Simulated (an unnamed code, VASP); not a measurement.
## Two plane-wave programs on Al2InAs3

```
CELL_PARAMETERS angstrom
4.17297 0.00352 0.00091
0.00675 7.16855 -0.01827
0.00191 -0.02597 10.17677
ATOMIC_POSITIONS crystal
Al 0.00019 0.00020 0.00696
Al 0.49973 0.50025 0.00676
Al 0.49977 0.16663 0.32714
Al 0.99910 0.66652 0.32725
In 0.00101 0.33333 0.66502
In 0.50079 0.83361 0.66487
As 0.00056 0.99990 0.76519
As 0.50080 0.50005 0.76504
As 0.99961 0.33301 0.40277
As 0.49904 0.83310 0.40264
As 0.49993 0.16674 0.08314
As 0.99945 0.66666 0.08323
```

Change from the starting cell: cell x2, atoms moved at random (sigma 0.05 Å) and cell strained at random (1.5 %), then relaxed without symmetry.

Alike in both runs: functional PBE; k mesh 4 × 2 × 2; occupations gaussian, width 0.1 eV; no spin polarisation.

The unnamed code relaxed the structure, and its values are those at the end. VASP's run is a single point on that final structure, the one shown.

|  | VASP | unnamed code |
| --- | --- | --- |
| version | VASP 6.6.1 | unnamed code |
| potentials or method | VASP PAW PBE potentials, release 64 (Al, In_d, As) | scalar-relativistic, plane waves, PAW |
| plane-wave cutoff (eV) | 520 | 420 |
| valence electrons in the cell | 68 | 128 |

VASP gave:

* gap on the k mesh at the Fermi level (eV): 0.63
* least direct gap on the mesh (eV): 0.63
* pressure (GPa): 0.1
* rms of the force components (eV/Å): 0.006

Problem. Estimate the unnamed code's values.

Solution. gap on the k mesh at the Fermi level (eV): 0.63; least direct gap on the mesh (eV): 0.63; pressure (GPa): 0.0; rms of the force components (eV/Å): 0.005.

The functional is the same, so the differences come from potentials, cutoffs and numerics. VASP's potentials hold 68 valence electrons a cell and the unnamed code's 128, so a difference there can come from the potentials and not from the codes.

The k mesh is coarse, so the values compare programs but aren't converged.

How long it took:

|  | unnamed code | VASP |
| --- | --- | --- |
| wall time | 41 s | not given |
| run on | 4 threads | 1 core |
| processor | Arm Neoverse V1 | Intel Xeon 6975P-C (Granite Rapids) |
| launch command | `dft run input.yaml --threads 4 --pin off --max-ram 8192MiB --backend cpu --events-out ev --progress --plain --runs-dir out` | `mpirun -np 1 vasp_std > vasp.out` |

Each run was timed once on a host shared with other jobs, which can slow it. The unnamed code's time covers its whole relaxation, of 5 steps. The unnamed code was a development build.
